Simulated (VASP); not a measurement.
BP, 2 atoms in the cell. The cell holds a slab with vacuum, 2 atoms: a = 3.204 Å, b = 3.204 Å, c = 24.600 Å, α = 90.00°, β = 90.00°, γ = 120.00°. 

* Program: VASP 6.6.1
* Task: single point
* Functional: r2SCAN
* Potentials or basis: VASP PAW PBE potentials, release 64 (B, P)
* Cutoff: 460 eV
* k mesh: 9 × 9 × 1
* Occupations: gaussian, width 0.01 eV
* Spin: no spin polarisation
* Dipole correction: yes
* Further INCAR settings: ALGO = Normal; EDIFF = 1e-06; NBANDS = 11

Potentials or basis: VASP PAW PBE potentials, release 64 (B, P).

Command:

```console
$ cat potpaw_PBE.64/B/POTCAR potpaw_PBE.64/P/POTCAR > POTCAR
$ cp INCAR.step1 INCAR
$ mpirun -np 1 vasp_std > vasp.out
$ cp INCAR.step2 INCAR
$ mpirun -np 1 vasp_std > vasp.out
```

Hardware: 1 thread of Intel Xeon 8481C (shared host).

Question: Estimate the wall time of this run.

Answer: It took 3.1 min on 1 thread of Intel Xeon 8481C (shared host), peak memory 0.34 GiB. Counts: k points 12.
